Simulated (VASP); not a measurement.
# W in VASP: a series of runs, part 2 of 2

VASP 6.6.1.

## (5) Elastic constants, LDA

This run uses another cell than the first one, of 16.73 Å³/atom.

The input, INCAR:

```
PREC = Accurate
ENCUT = 500
EDIFF = 1E-8
ISMEAR = 1
SIGMA = 0.025
LREAL = F
LASPH = T
NELM = 120
ALGO = Normal
ISIF = 3
LWAVE = F
LCHARG = F
GGA = CA
IBRION = 6
NFREE = 2
POTIM = 0.015
NSW = 1
GGA_COMPAT = F
```

The input, KPOINTS:

```
Automatic mesh
0
Gamma
  8 8 8
```

The input, POSCAR:

```
W
1.0
    0.0000000000      2.0300000000      2.0300000000
    2.0300000000      0.0000000000      2.0300000000
    2.0300000000      2.0300000000      0.0000000000
W
1
Direct
    0.0000000000      0.0000000000      0.0000000000
```

Potentials or basis: VASP PAW LDA potentials, release 64 (W_sv).

Launch:

```sh
cat potpaw_LDA.64/W_sv/POTCAR > POTCAR
mpirun -np 1 vasp_std > vasp.out
```

OUTCAR:

```text
PREC = Accurate
   ENCUT = 500
   EDIFF = 1E-8
   ISMEAR = 1
   LREAL = F
   LASPH = T
   NELM = 120
   ISIF = 3
   GGA = CA
   IBRION = 6
   NFREE = 2
   POTIM = 0.015
   NSW = 1

 ion  position               nearest neighbor table
   1  0.000  0.000  0.000-

  LATTYP: Found a face centered cubic cell.
 ALAT       =     4.0600000000

  Lattice vectors:

 A1 = (   0.0000000000,   2.0300000000,   2.0300000000)
 A2 = (   2.0300000000,   0.0000000000,   2.0300000000)
 A3 = (   2.0300000000,   2.0300000000,   0.0000000000)

Analysis of symmetry for initial positions (statically):
=====================================================================
 Subroutine PRICEL returns:
 Original cell was already a primitive cell.
[... 1086 lines left out ...]
  z     0.00000     0.00000     0.00000     0.00000    -0.00000     0.00000

 INTERNAL STRAIN TENSORS FROM DISPLACED ATOMS
 ============================================

 INTERNAL STRAIN TENSOR FOR ION    1 for displacements in x,y,z  (eV/Angst):
          X           Y           Z          XY          YZ          ZX
  --------------------------------------------------------------------------------
  x     0.00000     0.00000     0.00000     0.00000     0.00000     0.00000
  y     0.00000     0.00000     0.00000     0.00000     0.00000     0.00000
  z     0.00000     0.00000     0.00000     0.00000     0.00000     0.00000

 Eigenvectors and eigenvalues of the dynamical matrix
 ----------------------------------------------------

   1 f/i=    0.000000 THz     0.000000 2PiTHz    0.000000 cm-1     0.000000 meV
             X         Y         Z           dx          dy          dz
      0.000000  0.000000  0.000000     1.000000    0.000000    0.000000

   2 f/i=    0.000000 THz     0.000000 2PiTHz    0.000000 cm-1     0.000000 meV
             X         Y         Z           dx          dy          dz
      0.000000  0.000000  0.000000     0.000000    1.000000    0.000000

   3 f/i=    0.000000 THz     0.000000 2PiTHz    0.000000 cm-1     0.000000 meV
             X         Y         Z           dx          dy          dz
      0.000000  0.000000  0.000000     0.000000    0.000000    1.000000

--------------------------------------------------------------------------------------------------------

 ELASTIC MODULI CONTR FROM IONIC RELAXATION (kBar)
 Direction    XX          YY          ZZ          XY          YZ          ZX
 --------------------------------------------------------------------------------
 XX           0.0000      0.0000      0.0000      0.0000      0.0000      0.0000
 YY           0.0000      0.0000      0.0000      0.0000      0.0000      0.0000
 ZZ           0.0000      0.0000      0.0000      0.0000      0.0000      0.0000
 XY           0.0000      0.0000      0.0000      0.0000      0.0000      0.0000
 YZ           0.0000      0.0000      0.0000      0.0000      0.0000      0.0000
 ZX           0.0000      0.0000      0.0000      0.0000      0.0000      0.0000
 --------------------------------------------------------------------------------

 TOTAL ELASTIC MODULI (kBar)
 Direction    XX          YY          ZZ          XY          YZ          ZX
 --------------------------------------------------------------------------------
 XX        -719.2318   4484.9884   4484.9884      0.0000      0.0000      0.0000
 YY        4484.9884   -719.2318   4484.9884     -0.0000      0.0000      0.0000
 ZZ        4484.9884   4484.9884   -719.2318      0.0000     -0.0000     -0.0000
 XY           0.0000     -0.0000      0.0000  -2060.7550      0.0000     -0.0000
 YZ           0.0000      0.0000     -0.0000      0.0000  -2060.7550      0.0000
 ZX           0.0000      0.0000     -0.0000     -0.0000      0.0000  -2060.7550
 --------------------------------------------------------------------------------
```

OSZICAR:

```text
N       E                     dE             d eps       ncg     rms          rms(c)
DAV:   1     0.726902837035E+02    0.72690E+02   -0.76020E+03   638   0.138E+03
DAV:   2    -0.127211189813E+02   -0.85411E+02   -0.83316E+02   692   0.323E+02
DAV:   3    -0.142593342880E+02   -0.15382E+01   -0.15211E+01   734   0.427E+01
[... 166 lines left out ...]
DAV:   5    -0.135666039908E+02   -0.41936E-06   -0.55902E-06   686   0.296E-02    0.142E-03
DAV:   6    -0.135666040564E+02   -0.65558E-07   -0.10708E-07   697   0.411E-03    0.427E-04
DAV:   7    -0.135666040954E+02   -0.39070E-07   -0.36906E-09   406   0.995E-04    0.435E-05
DAV:   8    -0.135666041079E+02   -0.12447E-07   -0.59610E-10   331   0.373E-04    0.205E-05
DAV:   9    -0.135666041102E+02   -0.23053E-08   -0.95237E-11   319   0.151E-04
  15 F= -.13566604E+02 E0= -.13566501E+02  d E =-.309790E-03
```

It took 78 s on 1 thread of Intel Xeon Platinum 8488C (Sapphire Rapids), shared host; peak memory 0.17 GiB.

What came out:

```yaml
Elastic_constants_C11_C12_C44: -88, 432, -206 GPa
Voigt_bulk_modulus: 259 GPa
```

Elastic tensor in Voigt notation (GPa, in the Cartesian axes of the cell as first typed):
```
 -88  432  432    0    0    0
 432  -88  432    0    0    0
 432  432  -88    0    0    0
   0    0    0 -206    0    0
   0    0    0    0 -206    0
   0    0    0    0    0 -206
```

Clamped-ion elastic tensor (GPa):
```
 -88  432  432    0    0    0
 432  -88  432    0    0    0
 432  432  -88    0    0    0
   0    0    0 -206    0    0
   0    0    0    0 -206    0
   0    0    0    0    0 -206
```

On the elastic constants: the cell is under a tension of 16.1 GPa (a pressure of −16.1 GPa), the mean of the first three numbers on OUTCAR's first "in kB" line. VASP's IBRION = 6 tables leave the pressure out of the nine constants of the upper-left block (C11, C12, …, C33). This is a convention, and it matters only for a stressed cell: the moduli and the test of stability need the slopes of stress against strain, which include it. So 16.1 GPa was taken from those nine, and the others, such as C44, are unchanged. That makes C11 −88 GPa in place of −72, and the Voigt bulk modulus 259 GPa in place of 275. The table in the OUTCAR excerpt is as VASP printed it.

Caveat: the cell is under stress, which shifts elastic constants; the elastic tensor has a negative eigenvalue, so either the cell is unstable as it stands or the mesh is too thin; spin-orbit coupling is left out, which moves the levels of the heavy elements.

## (6) Elastic constants, r2SCAN

This run uses another cell than the first one, of 16.73 Å³/atom.

The input, INCAR:

```
ALGO = Normal ; EDIFF = 1E-8
ENCUT = 550 ; GGA_COMPAT = F
IBRION = 6 ; ISIF = 3
ISMEAR = -1 ; LASPH = T
LCHARG = F ; LMIXTAU = T
LREAL = F ; LWAVE = F
METAGGA = R2SCAN ; NELM = 120
NFREE = 2 ; NSW = 1
POTIM = 0.015 ; PREC = Accurate
SIGMA = 0.05
```

The input, KPOINTS:

```
k-points
0
Gamma
  9 9 9
```

POSCAR is that of step 5.

Potentials or basis: VASP PAW PBE potentials, release 64 (W_sv).

Launch:

```sh
cat potpaw_PBE.64/W_sv/POTCAR > POTCAR
mpirun -np 1 vasp_std > vasp.out
```

It took 13 min on 1 thread of Intel Xeon Platinum 8488C (Sapphire Rapids), shared host; peak memory 0.22 GiB.

The run converged. Its results:

* Elastic constants C11, C12, C44: 107, 340, -163 GPa
* Voigt bulk modulus: 262 GPa

Elastic tensor in Voigt notation (GPa, in the Cartesian axes of the cell as first typed):
```
 107  340  340    0    0    0
 340  107  340    0    0    0
 340  340  107    0    0    0
   0    0    0 -163    0    0
   0    0    0    0 -163    0
   0    0    0    0    0 -163
```

Clamped-ion elastic tensor (GPa):
```
 107  340  340    0    0    0
 340  107  340    0    0    0
 340  340  107    0    0    0
   0    0    0 -163    0    0
   0    0    0    0 -163    0
   0    0    0    0    0 -163
```

On the elastic constants: here the cell is under a tension of 8.5 GPa (a pressure of −8.5 GPa), so 8.5 GPa was taken from the nine constants of the upper-left block (C11, C12, …, C33). That makes C11 107 GPa in place of 116, and the Voigt bulk modulus 262 GPa in place of 271.

Caveat: the cell is under stress, which shifts elastic constants; the elastic tensor has a negative eigenvalue, so either the cell is unstable as it stands or the mesh is too thin; the PAW data sets were made with another functional, which shifts forces and pressure a little; spin-orbit coupling is left out, which moves the levels of the heavy elements.

## (7) The runs side by side

| task | level | potentials or basis | spin | U | cell | k mesh | cutoff (eV) | smearing | ions in elastic constants | pressure (GPa) | moment (μB) |
| --- | --- | --- | --- | --- | --- | --- | --- | --- | --- | --- | --- |
| single point | PBEsol+U | VASP PAW PBE potentials, release 64 (W_sv) | non-collinear, zero start, SOC | W d U = 5.0 eV | a = 2.792 Å, angles 60.0°, 1 atom | 8 × 8 × 8 | 500 | methfessel-paxton 0.05 eV | - | 31.4 | 0.00 |
| single point | revPBE+U | VASP PAW PBE potentials, release 64 (W_sv) | non-collinear, zero start, SOC | W d U = 8.0 eV | a = 2.665 Å, angles 60.0°, 1 atom | 11 × 11 × 11 | 520 | tetrahedron | - | 139.4 | 0.00 |
| elastic constants | LDA | VASP PAW LDA potentials, release 64 (W_sv) | off | - | a = 2.842, b = 2.880, c = 2.890 Å, angles 58.6, 60.9, 60.6°, 1 atom | 8 × 8 × 8 | 600 | methfessel-paxton 0.2 eV | relaxed | - | - |
| elastic constants | LDA | VASP PAW LDA potentials, release 64 (W_sv) | off | - | a = 2.871 Å, angles 60.0°, 1 atom | 8 × 8 × 8 | 500 | methfessel-paxton 0.025 eV | relaxed | - | - |
| elastic constants | r2SCAN | VASP PAW PBE potentials, release 64 (W_sv) | off | - | a = 2.871 Å, angles 60.0°, 1 atom | 9 × 9 × 9 | 550 | fermi-dirac 0.05 eV | relaxed | - | - |

Caveats: the PAW data sets were made with another functional, which shifts forces and pressure a little (at least some runs); the cell is under stress, which shifts elastic constants (at least some runs); the elastic tensor has a negative eigenvalue, so either the cell is unstable as it stands or the mesh is too thin (at least some runs); spin-orbit coupling is left out, which moves the levels of the heavy elements (at least some runs); the cell stands under pressure (at least some runs); the U is typed as a test and isn't derived for this compound (at least some runs).

Total energies depend on the potentials used, so only differences within one code and one set of settings carry meaning.
